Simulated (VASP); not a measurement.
# Tl (Fd-3m) in VASP: a series of runs

Tl is run at these levels: PBE; tasks: single point.

Everything below comes from runs of VASP 6.6.1. Logs are shortened: lines on timing, memory, paths and dates and some standing lists are left out, and cuts for length are marked.

**1. The cell of the first run**

The structure is cubic, space group Fd-3m (No. 227). The conventional cell has a = 7.049 Å, b = 7.049 Å, c = 7.049 Å, α = 90.00°, β = 90.00°, γ = 90.00°. Tl (site symmetry -43m) has 4 Tl at 3.05 Å within 4.0 Å.

This isn't the form of Tl at room conditions, which is hcp.

**2. Single point, PBE**

Contents of INCAR:

```
SYSTEM = Tl
PREC = Accurate ; ENCUT = 520
EDIFF = 1E-7 ; ISMEAR = 0
SIGMA = 0.1 ; LREAL = .False.
LASPH = .True. ; NELM = 80
ALGO = Normal ; ISIF = 2
LWAVE = .False. ; LCHARG = .False.
GGA = PE ; NBANDS = 20
```

Contents of KPOINTS:

```
Automatic mesh
0
Gamma
  4 4 4
  0 0 0
```

Contents of POSCAR:

```
Tl
1.0
    0.0000000000      3.5243237590      3.5243237590
    3.5243237590      0.0000000000      3.5243237590
    3.5243237590      3.5243237590      0.0000000000
Tl
2
Direct
    0.5000000000      0.5000000000      0.5000000000
    0.7500000000      0.7500000000      0.7500000000
```

Potentials or basis: VASP PAW PBE potentials, release 64 (Tl_d).

Command:

```bash
> cat potpaw_PBE.64/Tl_d/POTCAR > POTCAR
> mpirun -np 1 vasp_std > vasp.out
```

OUTCAR:

```text
SYSTEM = Tl
   PREC = Accurate
   ENCUT = 520
   EDIFF = 1E-7
   ISMEAR = 0
   LREAL = .False.
   LASPH = .True.
   NELM = 80
   ISIF = 2
   GGA = PE

 ion  position               nearest neighbor table
   1  0.500  0.500  0.500-   2 3.05   2 3.05   2 3.05   2 3.05
   2  0.750  0.750  0.750-   1 3.05   1 3.05   1 3.05   1 3.05

  LATTYP: Found a face centered cubic cell.
 ALAT       =     7.0486475180

  Lattice vectors:

 A1 = (   0.0000000000,   3.5243237590,   3.5243237590)
 A2 = (   3.5243237590,   0.0000000000,   3.5243237590)
 A3 = (   3.5243237590,   3.5243237590,   0.0000000000)

Analysis of symmetry for initial positions (statically):
=====================================================================
 Subroutine PRICEL returns:
 Original cell was already a primitive cell.

 Routine SETGRP: Setting up the symmetry group for a
 face centered cubic supercell.

 Subroutine GETGRP returns: Found 48 space group operations
 (whereof 24 operations were pure point group operations)
 out of a pool of 48 trial point group operations.

The static configuration has the point symmetry T_d .
 The point group associated with its full space group is O_h .

Analysis of symmetry for dynamics (positions and initial velocities):
=====================================================================
 Subroutine PRICEL returns:
 Original cell was already a primitive cell.

 Routine SETGRP: Setting up the symmetry group for a
 face centered cubic supercell.

 Subroutine GETGRP returns: Found 48 space group operations
 (whereof 24 operations were pure point group operations)
 out of a pool of 48 trial point group operations.

The dynamic configuration has the point symmetry T_d .
 The point group associated with its full space group is O_h .

 Subroutine INISYM returns: Found 48 space group operations
 (whereof 24 operations are pure point group operations),
 and found     1 'primitive' translations

----------------------------------------------------------------------------------------

                                     Primitive cell

  volume of cell :      87.5502

  direct lattice vectors                    reciprocal lattice vectors
     0.000000000  3.524323759  3.524323759    -0.141871188  0.141871188  0.141871188
     3.524323759  0.000000000  3.524323759     0.141871188 -0.141871188  0.141871188
     3.524323759  3.524323759  0.000000000     0.141871188  0.141871188 -0.141871188

  length of vectors
[... 63 lines left out ...]
   ENCUT  =  520.0 eV  38.22 Ry    6.18 a.u.   9.27  9.27  9.27*2*pi/ulx,y,z
   NELM   =     80;   NELMIN=  2; NELMDL= -5     # of ELM steps
   EDIFF  = 0.1E-06   stopping-criterion for ELM
   LREAL  =      F    real-space projection
   EDIFFG = 0.1E-05   stopping-criterion for IOM
   NSW    =      0    number of steps for IOM
   IBRION =     -1    ionic relax: 0-MD 1-quasi-New 2-CG
   NFREE  =      0    steps in history (QN), initial steepest desc. (CG)
   ISIF   =      2    stress and relaxation
   ISYM   =      2    0-nonsym 1-usesym 2-fastsym
   POTIM  = 0.5000    time-step for ionic-motion
   TEBEG  =    0.0;   TEEND  =   0.0 temperature during run
   PSTRESS=    0.0 pullay stress
   NELECT =      26.0000    total number of electrons
   NUPDOWN=      -1.0000    fix difference up-down
   EMIN   =  10.00;   EMAX   =-10.00  energy-range for DOS
   EFERMI =   0.00;   METHOD = LEGACY
   ISMEAR =     0;   SIGMA  =   0.10  broadening in eV -4-tet -1-fermi 0-gaus
   EFERMI_NEDOS =   21; number of points for ismear=-14 and -15
   IALGO  =     38    algorithm
   IMIX   =      4    mixing-type and parameters
     AMIX     =   0.40;   BMIX     =  1.00
     AMIX_MAG =   1.60;   BMIX_MAG =  1.00
  volume/ion in A,a.u.               =      43.78       295.41
  Fermi-wavevector in a.u.,A,eV,Ry     =   1.092228  2.064012 16.231247  1.192963
  Thomas-Fermi vector in A             =   2.228490
   LORBIT       =      0    0 simple, 1 ext, 2 COOP (PROOUT), +10 PAW based schemes
   GGA     = PE    functional components
   LHFCALC =     F    Hartree Fock is set to
   AEXX    =    0.0000 exact exchange contribution
   IVDW    =     0    specifies the selected vdW correction
   LEPSILON=     F    determine dielectric tensor
   LRPA    =     F    only Hartree local field effects (RPA)
 non-spin polarized calculation
 Gauss-broadening in eV      SIGMA  =   0.10
  energy-cutoff  :      520.00
  volume of cell :       87.55
 maximum number of plane-waves:      2397
 NGX is ok and might be reduce to    40

 number of electron      25.9999999 magnetization

 Free energy of the ion-electron system (eV)
  ---------------------------------------------------
  ext. energy  EPLUGINS =         0.00000000
  ---------------------------------------------------
  free energy    TOTEN  =        -3.78224669 eV

  energy without entropy =       -3.76155268  energy(sigma->0) =       -3.77189968

 E-fermi :   3.1033     XC(G=0):  -7.9455

 val. band max:        2.5757373282   @ k =   0.5000   0.5000   0.0000
 cond. band min:       3.1182290890   @ k =   0.5000   0.2500   0.0000
 fundamental gap:      0.5424917608
 Fermi energy:         3.1033494245

 k-point     1 :       0.0000    0.0000    0.0000
  band No.  band energies     occupation
      1      -8.9601      2.00000
      2      -8.9601      2.00000
      3      -8.9601      2.00000
      4      -8.8857      2.00000
      5      -8.8857      2.00000
      6      -8.3550      2.00000
[... 173 lines left out ...]
     19      12.8110      0.00000
     20      12.8110      0.00000

------------------------ aborting loop because EDIFF is reached ----------------------------------------

  FORCE on cell =-STRESS in cart. coord.  units (eV):
  Direction    XX          YY          ZZ          XY          YZ          ZX
  --------------------------------------------------------------------------------------
  -------------------------------------------------------------------------------------
  Total        0.0354078      0.0354078      0.0354078      0.0000000      0.0000000      0.0000000
  in kB        0.6479655      0.6479655      0.6479655      0.0000000      0.0000000      0.0000000
  external PRESSURE =       0.6479655 kB  Pullay stress =       0.0000000 kB

 VOLUME and BASIS-vectors are now :
 -----------------------------------------------------------------------------
  energy-cutoff  :      520.00
  volume of cell :       87.55
      direct lattice vectors                 reciprocal lattice vectors
     0.000000000  3.524323759  3.524323759    -0.141871188  0.141871188  0.141871188
     3.524323759  0.000000000  3.524323759     0.141871188 -0.141871188  0.141871188
     3.524323759  3.524323759  0.000000000     0.141871188  0.141871188 -0.141871188

 POSITION                                       TOTAL-FORCE (eV/Angst)
 -----------------------------------------------------------------------------------
      3.52432      3.52432      3.52432        -0.000000      0.000000     -0.000000
      5.28649      5.28649      5.28649         0.000000     -0.000000      0.000000
 -----------------------------------------------------------------------------------
    total drift:                               -0.000000     -0.000000      0.000000

  FREE ENERGIE OF THE ION-ELECTRON SYSTEM (eV)
  ---------------------------------------------------
  free  energy   TOTEN  =        -3.7822466906 eV

  energy  without entropy=       -3.7615526759  energy(sigma->0) =       -3.77189968
```

OSZICAR:

```text
N       E                     dE             d eps       ncg     rms          rms(c)
DAV:   1     0.125454226510E+03    0.12545E+03   -0.13355E+04   328   0.116E+03
DAV:   2    -0.133103787362E+01   -0.12679E+03   -0.12496E+03   352   0.250E+02
DAV:   3    -0.377891484138E+01   -0.24479E+01   -0.24415E+01   356   0.311E+01
DAV:   4    -0.380333151594E+01   -0.24417E-01   -0.24414E-01   364   0.310E+00
DAV:   5    -0.380401733236E+01   -0.68582E-03   -0.68581E-03   368   0.471E-01    0.234E+00
DAV:   6    -0.378297210711E+01    0.21045E-01   -0.50500E-02   356   0.167E+00    0.165E+00
DAV:   7    -0.378191043641E+01    0.10617E-02   -0.21367E-02   348   0.112E+00    0.623E-01
DAV:   8    -0.378218136462E+01   -0.27093E-03   -0.21156E-03   328   0.284E-01    0.457E-02
DAV:   9    -0.378223173731E+01   -0.50373E-04   -0.55970E-05   348   0.513E-02    0.328E-02
DAV:  10    -0.378224546847E+01   -0.13731E-04   -0.22163E-05   332   0.250E-02    0.276E-03
DAV:  11    -0.378224676772E+01   -0.12993E-05   -0.18649E-06   340   0.583E-03    0.128E-03
DAV:  12    -0.378224669063E+01    0.77089E-07   -0.71651E-08   284   0.164E-03
   1 F= -.37822467E+01 E0= -.37718997E+01  d E =-.206940E-01
```

stdout:

```text
POSCAR found type information on POSCAR Tl
 POSCAR found :  1 types and       2 ions
 scaLAPACK will be used
 LDA part: xc-table for (Slater+PW92), standard interpolation
 POSCAR, INCAR and KPOINTS ok, starting setup
 FFT: planning ... GRIDC
 FFT: planning ... GRID_SOFT
 FFT: planning ... GRID
 WAVECAR not read
 entering main loop
```

It took 9 s on 1 thread of Intel Xeon 6975P-C (Granite Rapids), shared host; peak memory 0.22 GiB.

What came out:

- Free energy: -3.7822 eV
- Pressure: 0.1 GPa
- Band gap on the k mesh: zero (bands 13 and 14 overlap by 3.09 eV)

Levels at points of the mesh, in eV from the Fermi level:
| k point | band 9 | band 10 | band 11 | band 12 | band 13 | band 14 | band 15 | band 16 |
| --- | --- | --- | --- | --- | --- | --- | --- | --- |
| (0.00, 0.00, 0.00) | -11.39 | -11.39 | -8.90 | -1.51 | 2.02 | 2.02 | 2.02 | 3.69 |
| (0.50, 0.00, 0.00) | -11.34 | -11.34 | -7.44 | -4.96 | 0.52 | 0.79 | 0.79 | 4.69 |
| (0.50, 0.50, 0.00) | -11.30 | -11.30 | -6.17 | -6.17 | -0.53 | -0.53 | 2.00 | 2.00 |

Caveat: the k points lie up to 0.39 Å⁻¹ apart, too coarse for converged energies and pressures of a metal; spin-orbit coupling is left out, which moves the levels of the heavy elements.

**3. Single point, PBE**

This run uses another cell than the first one, of 34.30 Å³/atom.

Contents of INCAR:

```
PREC = Accurate
ENCUT = 520
EDIFF = 1E-6
ISMEAR = 0
SIGMA = 0.1
LREAL = False
LASPH = True
NELM = 100
ALGO = Normal
ISIF = 2
LWAVE = False
LCHARG = False
GGA = PE
NBANDS = 20
```

Contents of KPOINTS:

```
Automatic mesh
0
Gamma
  6 6 6
```

Contents of POSCAR:

```
Tl
1.0
    0.0000000000      3.2492284846      3.2492284846
    3.2492284846      0.0000000000      3.2492284846
    3.2492284846      3.2492284846      0.0000000000
Tl
2
Direct
    0.5000000000      0.5000000000      0.5000000000
    0.7500000000      0.7500000000      0.7500000000
```

Potentials or basis: VASP PAW PBE potentials, release 64 (Tl_d).

Command:

```bash
> cat potpaw_PBE.64/Tl_d/POTCAR > POTCAR
> mpirun -np 1 vasp_std > vasp.out
```

OUTCAR:

```text
PREC = Accurate
   ENCUT = 520
   EDIFF = 1E-6
   ISMEAR = 0
   LREAL = False
   LASPH = True
   NELM = 100
   ISIF = 2
   GGA = PE

 ion  position               nearest neighbor table
   1  0.500  0.500  0.500-   2 2.81   2 2.81   2 2.81   2 2.81
   2  0.750  0.750  0.750-   1 2.81   1 2.81   1 2.81   1 2.81

  LATTYP: Found a face centered cubic cell.
 ALAT       =     6.4984569692

  Lattice vectors:

 A1 = (   0.0000000000,   3.2492284846,   3.2492284846)
[... 545 lines left out ...]

------------------------ aborting loop because EDIFF is reached ----------------------------------------

  FORCE on cell =-STRESS in cart. coord.  units (eV):
  Direction    XX          YY          ZZ          XY          YZ          ZX
  --------------------------------------------------------------------------------------
  -------------------------------------------------------------------------------------
  Total        3.3260722      3.3260722      3.3260722     -0.0000000      0.0000000      0.0000000
  in kB       77.6732539     77.6732539     77.6732539     -0.0000000      0.0000000      0.0000000
  external PRESSURE =      77.6732539 kB  Pullay stress =       0.0000000 kB

 VOLUME and BASIS-vectors are now :
 -----------------------------------------------------------------------------
  energy-cutoff  :      520.00
  volume of cell :       68.61
      direct lattice vectors                 reciprocal lattice vectors
     0.000000000  3.249228485  3.249228485    -0.153882684  0.153882684  0.153882684
     3.249228485  0.000000000  3.249228485     0.153882684 -0.153882684  0.153882684
     3.249228485  3.249228485  0.000000000     0.153882684  0.153882684 -0.153882684

 POSITION                                       TOTAL-FORCE (eV/Angst)
 -----------------------------------------------------------------------------------
      3.24923      3.24923      3.24923        -0.000000     -0.000000     -0.000000
      4.87384      4.87384      4.87384         0.000000      0.000000      0.000000
 -----------------------------------------------------------------------------------
    total drift:                                0.000000      0.000000      0.000000

  FREE ENERGIE OF THE ION-ELECTRON SYSTEM (eV)
  ---------------------------------------------------
  free  energy   TOTEN  =        -3.3132328466 eV

  energy  without entropy=       -3.3080999017  energy(sigma->0) =       -3.31066637
```

It took 9.9 s on 1 thread of Intel Xeon 6975P-C (Granite Rapids), shared host; peak memory 0.2 GiB.

What came out:

| Property | Result |
| --- | --- |
| Free energy | -3.3132 eV |
| Pressure | 7.8 GPa |
| Band gap on the k mesh | zero (bands 13 and 14 overlap by 4.11 eV) |

Levels at points of the mesh, in eV from the Fermi level:
```
           k point  band 9  band 10  band 11  band 12  band 13  band 14  band 15  band 16
(0.00, 0.00, 0.00)  -11.07   -11.07    -9.85     0.56     3.01     3.01     3.01     4.66
(0.50, 0.00, 0.00)  -11.01   -11.01    -7.68    -5.00     1.29     1.29     1.61     5.78
(0.50, 0.50, 0.00)  -10.95   -10.95    -6.14    -6.14    -0.53    -0.53     2.65     2.65
```

Caveat: the cell stands under pressure; spin-orbit coupling is left out, which moves the levels of the heavy elements.

The gap in the log of VASP goes by the Fermi energy; the results here count the filled bands.